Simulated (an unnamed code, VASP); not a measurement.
## Two plane-wave programs on Sn2F

```
CELL_PARAMETERS angstrom
5.43496 0.00000 0.00000
0.00000 5.43496 0.00000
0.00000 0.00000 5.43496
ATOMIC_POSITIONS crystal
Sn 0.25000 0.25000 0.25000
Sn 0.25000 0.75000 0.75000
Sn 0.75000 0.75000 0.25000
Sn 0.75000 0.25000 0.75000
F 0.00000 0.00000 0.00000
F 0.50000 0.50000 0.50000
```

Alike in both runs: functional PBE; k mesh 8 × 8 × 8; occupations gaussian, width 0.1 eV; no spin polarisation.

The unnamed code relaxed the structure, and its values are those at the end. VASP's run is a single point on that final structure, the one shown.

```csv
,VASP,unnamed code
version,VASP 6.6.1,unnamed code
potentials or method,"VASP PAW PBE potentials, release 64 (Sn_d, F)","scalar-relativistic, plane waves, PAW"
plane-wave cutoff (eV),520,420
valence electrons in the cell,70,70
```

VASP gave:

```
gap on the k mesh at the Fermi level (eV) : none
pressure (GPa)                            : -0.1
```

Which values does the unnamed code return?

gap on the k mesh at the Fermi level (eV): none; pressure (GPa): 0.0.

A gap of «none» marks a metal or a gap that the smearing closes.

Time and hardware:

- unnamed code: 30 s of wall time on 1 thread of an Intel Xeon 6975P-C (Granite Rapids), started by `dft run input.yaml --threads 1 --pin off --max-ram 2560MiB --backend cpu --events-out ev --progress --plain --runs-dir out`.

Each time is that of a single run on a shared host, so it is rough. The unnamed code's time covers its whole relaxation, of 4 steps. The unnamed code was a development build.
